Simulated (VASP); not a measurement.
# HC4 in VASP: single point with r2SCAN

Aim: the single point of HC4 with r2SCAN.

Everything below comes from runs of VASP 6.6.1. Logs are shortened: lines on timing, memory, paths and dates and some standing lists are left out, and cuts for length are marked.

### 1 The cell of the first run

The cell holds a slab with vacuum, 10 atoms: a = 2.518 Å, b = 2.518 Å, c = 22.961 Å, α = 90.00°, β = 90.00°, γ = 120.00°.

### 2 Single point, r2SCAN

File POSCAR:

```
HC4
1.0
    2.5175051951      0.0000000288      0.0000000000
   -1.2587526225      2.1802234387      0.0000000000
    0.0000000000      0.0000000000     22.9605441491
C H
8 2
Direct
    1.0000000000      0.0000000000      0.3554426834
    0.6666666667      0.3333333333      0.3766585241
    0.6666666667      0.3333333333      0.4440800733
    0.3333333333      0.6666666667      0.4664155261
    0.3333333333      0.6666666667      0.5335844572
    0.0000000000      0.0000000000      0.5559199452
    0.0000000000      0.0000000000      0.6233415053
    0.6666666667      0.3333333333      0.6445573061
    0.6666666667      0.3333333333      0.6925732384
    1.0000000000      0.0000000000      0.3074267409
```

File INCAR.step1:

```
SYSTEM = HC4
  PREC = Accurate
  ENCUT = 580
  ISMEAR = 0
  SIGMA = 0.03
  LREAL = .False.
  LASPH = .True.
  NELM = 120
  LDIPOL = .True.
  IDIPOL = 3
  DIPOL = 0.5 0.5 0.500
  NBANDS = 28
  GGA = PE
  ALGO = Normal
  EDIFF = 1E-5
  LWAVE = .True.
  LCHARG = .False.
  GGA_COMPAT = .False.
  NELMDL = -8
```

File INCAR.step2:

```
SYSTEM = HC4
  PREC = Accurate
  ENCUT = 580
  EDIFF = 1E-6
  ISMEAR = 0
  SIGMA = 0.03
  LREAL = .False.
  LASPH = .True.
  NELM = 120
  ALGO = Normal
  ISIF = 2
  LWAVE = .False.
  LCHARG = .False.
  LDIPOL = .True.
  IDIPOL = 3
  DIPOL = 0.5 0.5 0.500
  METAGGA = R2SCAN
  LMIXTAU = .True.
  NBANDS = 28
  ISTART = 1
  GGA_COMPAT = .False.
```

File KPOINTS:

```
Automatic mesh
0
Gamma
  12 12 1
  0 0 0
```

Potentials or basis: VASP PAW PBE potentials, release 64 (C, H).

Command:

```console
cat potpaw_PBE.64/C/POTCAR potpaw_PBE.64/H/POTCAR > POTCAR
cp INCAR.step1 INCAR
mpirun -np 1 vasp_std > vasp.out
cp INCAR.step2 INCAR
mpirun -np 1 vasp_std > vasp.out
```

OUTCAR:

```text
SYSTEM = HC4
   PREC = Accurate
   ENCUT = 580
   EDIFF = 1E-6
   ISMEAR = 0
   LREAL = .False.
   LASPH = .True.
   NELM = 120
   ISIF = 2
   METAGGA = R2SCAN
   ISTART = 1

 ion  position               nearest neighbor table
   1  0.000  0.000  0.355-  10 1.10   2 1.53   2 1.53   2 1.53
   2  0.667  0.333  0.377-   1 1.53   1 1.53   1 1.53   3 1.55
   3  0.667  0.333  0.444-   4 1.54   4 1.54   4 1.54   2 1.55
   4  0.333  0.667  0.466-   3 1.54   3 1.54   3 1.54   5 1.54
   5  0.333  0.667  0.534-   6 1.54   6 1.54   6 1.54   4 1.54
   6  0.000  0.000  0.556-   5 1.54   5 1.54   5 1.54   7 1.55
   7  0.000  0.000  0.623-   8 1.53   8 1.53   8 1.53   6 1.55
   8  0.667  0.333  0.645-   9 1.10   7 1.53   7 1.53   7 1.53
   9  0.667  0.333  0.693-   8 1.10
  10  0.000  0.000  0.307-   1 1.10

  LATTYP: Found a hexagonal cell.
 ALAT       =     2.5175051951
 C/A-ratio  =     9.1203562137

  Lattice vectors:

 A1 = (   2.5175051951,   0.0000000288,   0.0000000000)
 A2 = (  -1.2587526225,   2.1802234387,   0.0000000000)
 A3 = (   0.0000000000,   0.0000000000,  22.9605441491)

Analysis of symmetry for initial positions (statically):
=====================================================================
 Subroutine PRICEL returns:
 Original cell was already a primitive cell.

 Routine SETGRP: Setting up the symmetry group for a
 hexagonal supercell.

 Subroutine GETGRP returns: Found 12 space group operations
 (whereof  6 operations were pure point group operations)
 out of a pool of 24 trial point group operations.

The static configuration has the point symmetry C_3v.
 The point group associated with its full space group is D_3d.

Analysis of symmetry for dynamics (positions and initial velocities):
=====================================================================
 Subroutine PRICEL returns:
 Original cell was already a primitive cell.

 Routine SETGRP: Setting up the symmetry group for a
 hexagonal supercell.

 Subroutine GETGRP returns: Found 12 space group operations
 (whereof  6 operations were pure point group operations)
 out of a pool of 24 trial point group operations.

The dynamic configuration has the point symmetry C_3v.
[... 118 lines left out ...]
   POTIM  = 0.5000    time-step for ionic-motion
   TEBEG  =    0.0;   TEEND  =   0.0 temperature during run
   PSTRESS=    0.0 pullay stress
   NELECT =      34.0000    total number of electrons
   NUPDOWN=      -1.0000    fix difference up-down
   EMIN   =  10.00;   EMAX   =-10.00  energy-range for DOS
   EFERMI =   0.00;   METHOD = LEGACY
   ISMEAR =     0;   SIGMA  =   0.03  broadening in eV -4-tet -1-fermi 0-gaus
   EFERMI_NEDOS =   21; number of points for ismear=-14 and -15
   IALGO  =     38    algorithm
   IMIX   =      4    mixing-type and parameters
     AMIX     =   0.40;   BMIX     =  1.00
     AMIX_MAG =   1.60;   BMIX_MAG =  1.00
  volume/ion in A,a.u.               =      12.60        85.05
  Fermi-wavevector in a.u.,A,eV,Ry     =   1.057832  1.999012 15.225030  1.119008
  Thomas-Fermi vector in A             =   2.193119
   LORBIT       =      0    0 simple, 1 ext, 2 COOP (PROOUT), +10 PAW based schemes
   METAGGA = R2SCAN    functional components
   LHFCALC =     F    Hartree Fock is set to
   AEXX    =    0.0000 exact exchange contribution
   IVDW    =     0    specifies the selected vdW correction
   LEPSILON=     F    determine dielectric tensor
   LRPA    =     F    only Hartree local field effects (RPA)
 non-spin polarized calculation
 Gauss-broadening in eV      SIGMA  =   0.03
  energy-cutoff  :      580.00
  volume of cell :      126.02
 maximum number of plane-waves:      4059
 NGX is ok and might be reduce to    20

 number of electron      33.9999999 magnetization

 dipolmoment           0.000000      0.000000     -0.000001 electrons x Angstroem

 Free energy of the ion-electron system (eV)
  ---------------------------------------------------
  ext. energy  EPLUGINS =         0.00000000
  ---------------------------------------------------
  free energy    TOTEN  =       -86.20988099 eV

  energy without entropy =      -86.20988099  energy(sigma->0) =      -86.20988099

 E-fermi :   1.3955     XC(G=0):  -6.2164

 val. band max:        1.2030889028   @ k =   0.0000   0.0000   0.0000
 cond. band min:       4.4234058774   @ k =   0.0000   0.0000   0.0000
 fundamental gap:      3.2203169746
 Fermi energy:         1.3954626834

 k-point     1 :       0.0000    0.0000    0.0000
  band No.  band energies     occupation
      1     -20.8418      2.00000
      2     -19.8621      2.00000
      3     -18.2928      2.00000
      4     -16.3667      2.00000
      5     -11.7461      2.00000
      6      -9.3328      2.00000
[... 578 lines left out ...]
     27      14.7296      0.00000
     28      14.7307      0.00000

------------------------ aborting loop because EDIFF is reached ----------------------------------------

 vacuum level on the upper side and lower side of the slab       (xc-potential included)        -0.063        -0.062

  FORCE on cell =-STRESS in cart. coord.  units (eV):
  Direction    XX          YY          ZZ          XY          YZ          ZX
  --------------------------------------------------------------------------------------
  -------------------------------------------------------------------------------------
  Total        0.3334204      0.3334204      0.1906432     -0.0000000      0.0000000      0.0000000
  in kB        4.2388613      4.2388613      2.4236974     -0.0000000      0.0000000      0.0000000
  external PRESSURE =       3.6338067 kB  Pullay stress =       0.0000000 kB

 VOLUME and BASIS-vectors are now :
 -----------------------------------------------------------------------------
  energy-cutoff  :      580.00
  volume of cell :      126.02
      direct lattice vectors                 reciprocal lattice vectors
     2.517505195  0.000000029  0.000000000     0.397218641  0.229334296  0.000000000
    -1.258752623  2.180223439  0.000000000    -0.000000005  0.458668582  0.000000000
     0.000000000  0.000000000 22.960544149     0.000000000  0.000000000  0.043552975

 POSITION                                       TOTAL-FORCE (eV/Angst)
 -----------------------------------------------------------------------------------
      0.00000      0.00000      8.16116         0.000000      0.000000      0.023438
      1.25875      0.72674      8.64828         0.000000     -0.000000     -0.005106
      1.25875      0.72674     10.19632         0.000000      0.000000      0.000201
     -0.00000      1.45348     10.70915         0.000000     -0.000000     -0.002180
     -0.00000      1.45348     12.25139         0.000000      0.000000      0.002180
      0.00000      0.00000     12.76422        -0.000000     -0.000000     -0.000201
      0.00000      0.00000     14.31226        -0.000000      0.000000      0.005106
      1.25875      0.72674     14.79939        -0.000000     -0.000000     -0.023438
      1.25875      0.72674     15.90186        -0.000000     -0.000000      0.061374
      0.00000      0.00000      7.05869         0.000000     -0.000000     -0.061374
 -----------------------------------------------------------------------------------
    total drift:                                0.000000     -0.000001     -0.000296

  FREE ENERGIE OF THE ION-ELECTRON SYSTEM (eV)
  ---------------------------------------------------
  free  energy   TOTEN  =       -86.2098809945 eV

  energy  without entropy=      -86.2098809945  energy(sigma->0) =      -86.20988099

 vacuum level on the upper side and lower side of the slab         4.831         4.830
```

OUTCAR.step1:

```text
SYSTEM = HC4
   PREC = Accurate
   ENCUT = 580
   ISMEAR = 0
   LREAL = .False.
   LASPH = .True.
   NELM = 120
   GGA = PE
[... 843 lines left out ...]
      1.25875      0.72674     15.90186         0.000000     -0.000000      0.228879
      0.00000      0.00000      7.05869        -0.000000      0.000000     -0.228879
 -----------------------------------------------------------------------------------
    total drift:                               -0.000000     -0.000000     -0.000296

  FREE ENERGIE OF THE ION-ELECTRON SYSTEM (eV)
  ---------------------------------------------------
  free  energy   TOTEN  =       -80.1896869433 eV

  energy  without entropy=      -80.1896869433  energy(sigma->0) =      -80.18968694

 vacuum level on the upper side and lower side of the slab         4.623         4.623
```

OSZICAR.step1:

```text
N       E                     dE             d eps       ncg     rms          rms(c)
DAV:   1     0.203547453789E+03    0.20355E+03   -0.16785E+04  1064   0.115E+03
DAV:   2    -0.645932329111E+02   -0.26814E+03   -0.24860E+03  1424   0.256E+02
DAV:   3    -0.837263274148E+02   -0.19133E+02   -0.18950E+02  1316   0.685E+01
[... 14 lines left out ...]
DAV:  18    -0.801894264231E+02   -0.11116E-03   -0.11002E-05  1036   0.254E-02    0.687E-03
DAV:  19    -0.801894827263E+02   -0.56303E-04   -0.25320E-05  1000   0.214E-02    0.320E-03
DAV:  20    -0.801895531213E+02   -0.70395E-04   -0.44126E-06  1016   0.103E-02    0.296E-03
DAV:  21    -0.801896456163E+02   -0.92495E-04   -0.68677E-06  1020   0.950E-03    0.197E-03
DAV:  22    -0.801896799999E+02   -0.34384E-04   -0.23857E-06  1024   0.527E-03    0.138E-03
DAV:  23    -0.801896869433E+02   -0.69434E-05   -0.39422E-07   980   0.323E-03
   1 F= -.80189687E+02 E0= -.80189687E+02  d E =-.307561E-23
```

Run time: 12 min. Hardware: 1 thread of Intel Xeon (Emerald Rapids), shared host; peak memory 0.3 GiB.

Results:

```yaml
Free_energy: -86.2099 eV
Largest_force: 0.061 eV/Å
Band_gap_on_the_k_mesh: 3.22 eV
```

Forces in eV/Å, atoms in the order of the input:
```
C    0.000  0.000  0.023
C    0.000  0.000 -0.005
C    0.000  0.000  0.000
C    0.000  0.000 -0.002
C    0.000  0.000  0.002
C    0.000  0.000  0.000
C    0.000  0.000  0.005
C    0.000  0.000 -0.023
H    0.000  0.000  0.061
H    0.000  0.000 -0.061
```

Caveat: the PAW data sets were made with another functional, which shifts forces and pressure a little.
